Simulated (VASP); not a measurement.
# MnB6 (Fm-3m) in VASP: single point with PBE

Aim: the single point of MnB6 with PBE.

Everything below comes from runs of VASP 6.6.1. Logs are shortened: lines on timing, memory, paths and dates and some standing lists are left out, and cuts for length are marked.

### Step 1. The cell of the first run

Symmetry: Fm-3m, No. 225, cubic system. Conventional cell: a = 5.789 Å, b = 5.789 Å, c = 5.789 Å, α = 90.00°, β = 90.00°, γ = 90.00°. Mn (site symmetry m-3m) has 12 B at 2.05 Å within 2.7 Å. Within 2.7 Å of B (site symmetry mmm) lie 8 B at 2.05 Å and 2 Mn at 2.05 Å.

The cell was generated, and may not be a known phase.

### Step 2. Single point, PBE, collinear spin, ferromagnetic start

INCAR reads:

```
SYSTEM = MnB6
  PREC = Accurate
  ENCUT = 500
  EDIFF = 1E-6
  ISMEAR = 0
  SIGMA = 0.2
  LREAL = .FALSE.
  LASPH = .TRUE.
  NELM = 200
  ALGO = Normal
  ISIF = 2
  LWAVE = .FALSE.
  LCHARG = .FALSE.
  ISPIN = 2
  MAGMOM = 4 0 0 0 0 0 0
  LORBIT = 11
  LMAXMIX = 4
  GGA = PE
  NBANDS = 28
  GGA_COMPAT = .FALSE.
```

KPOINTS reads:

```
regular mesh
0
G
  5 5 5
  0 0 0
```

POSCAR reads:

```
MnB6
1.0
    0.0000000000      2.8942967320      2.8942967320
    2.8942967320      0.0000000000      2.8942967320
    2.8942967320      2.8942967320      0.0000000000
Mn B
1 6
Direct
    0.0000000000      0.0000000000      0.0000000000
    0.5000000000      0.5000000000      0.0000000000
    0.5000000000      0.0000000000      0.5000000000
    0.0000000000      0.0000000000      0.5000000000
    0.0000000000      0.5000000000      0.0000000000
    0.0000000000      0.5000000000      0.5000000000
    0.5000000000      0.0000000000      0.0000000000
```

Potentials or basis: VASP PAW PBE potentials, release 64 (Mn_pv, B).

Started as:

```console
$ cat potpaw_PBE.64/Mn_pv/POTCAR potpaw_PBE.64/B/POTCAR > POTCAR
$ mpirun -np 1 vasp_std > vasp.out
```

OUTCAR:

```text
SYSTEM = MnB6
   PREC = Accurate
   ENCUT = 500
   EDIFF = 1E-6
   ISMEAR = 0
   LREAL = .FALSE.
   LASPH = .TRUE.
   NELM = 200
   ISIF = 2
   ISPIN = 2
   LORBIT = 11
   GGA = PE

 ion  position               nearest neighbor table
   1  0.000  0.000  0.000-   4 2.05   5 2.05   7 2.05   3 2.05   4 2.05   6 2.05   2 2.05   5 2.05
                             6 2.05   2 2.05   3 2.05   7 2.05
   2  0.500  0.500  0.000-   5 2.05   7 2.05   3 2.05   6 2.05   1 2.05   3 2.05   7 2.05   1 2.05
                             5 2.05   6 2.05
   3  0.500  0.000  0.500-   4 2.05   7 2.05   1 2.05   2 2.05   7 2.05   2 2.05   6 2.05   1 2.05
                             4 2.05   6 2.05
   4  0.000  0.000  0.500-   1 2.05   3 2.05   6 2.05   1 2.05   5 2.05   7 2.05   5 2.05   6 2.05
                             3 2.05   7 2.05
   5  0.000  0.500  0.000-   1 2.05   2 2.05   6 2.05   4 2.05   6 2.05   1 2.05   4 2.05   7 2.05
                             2 2.05   7 2.05
   6  0.000  0.500  0.500-   4 2.05   5 2.05   1 2.05   2 2.05   5 2.05   1 2.05   3 2.05   4 2.05
                             2 2.05   3 2.05
   7  0.500  0.000  0.000-   1 2.05   2 2.05   3 2.05   3 2.05   4 2.05   2 2.05   5 2.05   1 2.05
                             4 2.05   5 2.05

  LATTYP: Found a face centered cubic cell.
 ALAT       =     5.7885934640

  Lattice vectors:

 A1 = (   0.0000000000,   2.8942967320,   2.8942967320)
 A2 = (   2.8942967320,   0.0000000000,   2.8942967320)
 A3 = (   2.8942967320,   2.8942967320,   0.0000000000)

Analysis of symmetry for initial positions (statically):
=====================================================================
 Subroutine PRICEL returns:
 Original cell was already a primitive cell.

 Routine SETGRP: Setting up the symmetry group for a
 face centered cubic supercell.

 Subroutine GETGRP returns: Found 48 space group operations
 (whereof 48 operations were pure point group operations)
 out of a pool of 48 trial point group operations.

The static configuration has the point symmetry O_h .

Analysis of symmetry for dynamics (positions and initial velocities):
=====================================================================
 Subroutine PRICEL returns:
 Original cell was already a primitive cell.

 Routine SETGRP: Setting up the symmetry group for a
 face centered cubic supercell.

 Subroutine GETGRP returns: Found 48 space group operations
 (whereof 48 operations were pure point group operations)
 out of a pool of 48 trial point group operations.

The dynamic configuration has the point symmetry O_h .

Analysis of structural, dynamic, and magnetic symmetry:
=====================================================================
 Subroutine PRICEL returns:
 Original cell was already a primitive cell.

 Routine SETGRP: Setting up the symmetry group for a
 face centered cubic supercell.

 Subroutine GETGRP returns: Found 48 space group operations
 (whereof 48 operations were pure point group operations)
 out of a pool of 48 trial point group operations.

The overall configuration has the point symmetry O_h .

 Subroutine INISYM returns: Found 48 space group operations
 (whereof 48 operations are pure point group operations),
 and found     1 'primitive' translations

----------------------------------------------------------------------------------------

                                     Primitive cell

  volume of cell :      48.4908

  direct lattice vectors                    reciprocal lattice vectors
     0.000000000  2.894296732  2.894296732    -0.172753538  0.172753538  0.172753538
     2.894296732  0.000000000  2.894296732     0.172753538 -0.172753538  0.172753538
     2.894296732  2.894296732  0.000000000     0.172753538  0.172753538 -0.172753538

  length of vectors
     4.093153692  4.093153692  4.093153692     0.299217905  0.299217905  0.299217905

  position of ions in fractional coordinates (direct lattice)
     0.000000000  0.000000000  0.000000000
     0.500000000  0.500000000  0.000000000
     0.500000000  0.000000000  0.500000000
     0.000000000  0.000000000  0.500000000
     0.000000000  0.500000000  0.000000000
[... 52 lines left out ...]
   number of dos      NEDOS =    301   number of ions     NIONS =      7
   total plane-waves  NPLWV =  27000
   dimension x,y,z NGX =    30 NGY =   30 NGZ =   30
   dimension x,y,z NGXF=    60 NGYF=   60 NGZF=   60
   ions per type =               1   6
   NGX,Y,Z   is equivalent  to a cutoff of  12.18, 12.18, 12.18 a.u.
   NGXF,Y,Z  is equivalent  to a cutoff of  24.37, 24.37, 24.37 a.u.
 SYSTEM =  MnB6
   PREC   = accura    normal or accurate (medium, high low for compatibility)
   ISTART =      0    job   : 0-new  1-cont  2-samecut
   ICHARG =      2    charge: 1-file 2-atom 10-const
   ISPIN  =      2    spin polarized calculation?
   LNONCOLLINEAR =      F non collinear calculations
   LSORBIT =      F    spin-orbit coupling
   LASPH  =      T    aspherical Exc in radial PAW
   ENCUT  =  500.0 eV  36.75 Ry    6.06 a.u.   7.46  7.46  7.46*2*pi/ulx,y,z
   NELM   =    200;   NELMIN=  2; NELMDL= -5     # of ELM steps
   EDIFF  = 0.1E-05   stopping-criterion for ELM
   LREAL  =      F    real-space projection
   EDIFFG = 0.1E-04   stopping-criterion for IOM
   NSW    =      0    number of steps for IOM
   IBRION =     -1    ionic relax: 0-MD 1-quasi-New 2-CG
   NFREE  =      0    steps in history (QN), initial steepest desc. (CG)
   ISIF   =      2    stress and relaxation
   ISYM   =      2    0-nonsym 1-usesym 2-fastsym
   POTIM  = 0.5000    time-step for ionic-motion
   TEBEG  =    0.0;   TEEND  =   0.0 temperature during run
   PSTRESS=    0.0 pullay stress
   NELECT =      31.0000    total number of electrons
   NUPDOWN=      -1.0000    fix difference up-down
   EMIN   =  10.00;   EMAX   =-10.00  energy-range for DOS
   EFERMI =   0.00;   METHOD = LEGACY
   ISMEAR =     0;   SIGMA  =   0.20  broadening in eV -4-tet -1-fermi 0-gaus
   EFERMI_NEDOS =   21; number of points for ismear=-14 and -15
   IALGO  =     38    algorithm
   IMIX   =      4    mixing-type and parameters
     AMIX     =   0.40;   BMIX     =  1.00
     AMIX_MAG =   1.60;   BMIX_MAG =  1.00
  volume/ion in A,a.u.               =       6.93        46.75
  Fermi-wavevector in a.u.,A,eV,Ry     =   1.410292  2.665065 27.060943  1.988923
  Thomas-Fermi vector in A             =   2.532261
   LORBIT       =     11    0 simple, 1 ext, 2 COOP (PROOUT), +10 PAW based schemes
   GGA     = PE    functional components
   LHFCALC =     F    Hartree Fock is set to
   AEXX    =    0.0000 exact exchange contribution
   IVDW    =     0    specifies the selected vdW correction
   LEPSILON=     F    determine dielectric tensor
   LRPA    =     F    only Hartree local field effects (RPA)
 spin polarized calculation
 Gauss-broadening in eV      SIGMA  =   0.20
  energy-cutoff  :      500.00
  volume of cell :       48.49
 maximum number of plane-waves:      1251
 NGX is ok and might be reduce to    30

 number of electron      31.0000010 magnetization       0.0001352

 Free energy of the ion-electron system (eV)
  ---------------------------------------------------
  ext. energy  EPLUGINS =         0.00000000
  ---------------------------------------------------
  free energy    TOTEN  =       -45.19715845 eV

  energy without entropy =      -45.11313718  energy(sigma->0) =      -45.15514782

 E-fermi :   9.6256     XC(G=0): -12.8576

 val. band max:        9.5440704284   @ k =  -0.4000   0.4000   0.0000
 cond. band min:       9.6441783976   @ k =  -0.4000   0.2000   0.0000
 fundamental gap:      0.1001079692
 Fermi energy:         9.6256089304

 spin component 1

 k-point     1 :       0.0000    0.0000    0.0000
  band No.  band energies     occupation
      1     -39.1028      1.00000
      2     -39.1028      1.00000
      3     -39.1028      1.00000
      4      -6.9204      1.00000
      5       0.2858      1.00000
      6       2.7764      1.00000
[... 289 lines left out ...]
     26      17.6631      0.00000
     27      18.0914      0.00000
 Fermi energy:         9.6256089304

 spin component 2

 k-point     1 :       0.0000    0.0000    0.0000
  band No.  band energies     occupation
      1     -39.1027      1.00000
      2     -39.1027      1.00000
      3     -39.1027      1.00000
      4      -6.9204      1.00000
      5       0.2857      1.00000
      6       2.7764      1.00000
[... 289 lines left out ...]
     26      17.6632      0.00000
     27      18.0915      0.00000
 [bands above 27 left out]

------------------------ aborting loop because EDIFF is reached ----------------------------------------

  FORCE on cell =-STRESS in cart. coord.  units (eV):
  Direction    XX          YY          ZZ          XY          YZ          ZX
  --------------------------------------------------------------------------------------
  -------------------------------------------------------------------------------------
  Total       -0.1629145     -0.1629145     -0.1629145      0.0000000      0.0000000      0.0000000
  in kB       -5.3828368     -5.3828368     -5.3828368      0.0000000      0.0000000      0.0000000
  external PRESSURE =      -5.3828368 kB  Pullay stress =       0.0000000 kB

 VOLUME and BASIS-vectors are now :
 -----------------------------------------------------------------------------
  energy-cutoff  :      500.00
  volume of cell :       48.49
      direct lattice vectors                 reciprocal lattice vectors
     0.000000000  2.894296732  2.894296732    -0.172753538  0.172753538  0.172753538
     2.894296732  0.000000000  2.894296732     0.172753538 -0.172753538  0.172753538
     2.894296732  2.894296732  0.000000000     0.172753538  0.172753538 -0.172753538

 POSITION                                       TOTAL-FORCE (eV/Angst)
 -----------------------------------------------------------------------------------
      0.00000      0.00000      0.00000        -0.000000     -0.000000      0.000000
      1.44715      1.44715      2.89430        -0.000000      0.000000      0.000000
      1.44715      2.89430      1.44715        -0.000000      0.000000      0.000000
      1.44715      1.44715      0.00000        -0.000000     -0.000000      0.000000
      1.44715      0.00000      1.44715        -0.000000      0.000000      0.000000
      2.89430      1.44715      1.44715         0.000000      0.000000     -0.000000
      0.00000      1.44715      1.44715        -0.000000      0.000000     -0.000000
 -----------------------------------------------------------------------------------
    total drift:                                0.000000      0.000000     -0.000000

  FREE ENERGIE OF THE ION-ELECTRON SYSTEM (eV)
  ---------------------------------------------------
  free  energy   TOTEN  =       -45.1971584546 eV

  energy  without entropy=      -45.1131371825  energy(sigma->0) =      -45.15514782

 total charge

# of ion       s       p       d       tot
------------------------------------------
    1        0.421   6.623   5.742  12.786
    2        0.641   1.145   0.000   1.787
    3        0.641   1.145   0.000   1.787
    4        0.641   1.145   0.000   1.787
    5        0.641   1.145   0.000   1.787
    6        0.641   1.145   0.000   1.787
    7        0.641   1.145   0.000   1.787
--------------------------------------------------
tot          4.270  13.495   5.742  23.507

 magnetization (x)

# of ion       s       p       d       tot
------------------------------------------
    1        0.000   0.000   0.000   0.000
    2        0.000  -0.000   0.000  -0.000
    3        0.000  -0.000   0.000  -0.000
    4        0.000  -0.000   0.000  -0.000
    5        0.000  -0.000   0.000  -0.000
    6        0.000  -0.000   0.000  -0.000
    7        0.000  -0.000   0.000  -0.000
--------------------------------------------------
tot          0.000  -0.000   0.000   0.000
```

Run time: 64 s. Hardware: 1 thread of Intel Xeon 8481C, shared host; peak memory 0.19 GiB.

What came out:

```
Free energy                                           : -45.1972 eV
Pressure                                              : -0.5 GPa
Net moment                                            : 0.00 μB per cell
Valence electrons inside the program's atomic spheres : Mn 12.79; B 1.79
```

Levels at points of the mesh, in eV from the Fermi level:
Spin up:
```
           k point  band 14  band 15  band 16  band 17  band 18  band 19
(0.00, 0.00, 0.00)    -4.46    -3.93    -3.93     1.67     1.67     1.67
```
Spin down:
```tsv
k point	band 14	band 15	band 16	band 17	band 18	band 19
(0.00, 0.00, 0.00)	-4.46	-3.93	-3.93	1.67	1.67	1.67
```

Caveat: the k points lie up to 0.38 Å⁻¹ apart; the moments typed at the start vanished in this run.
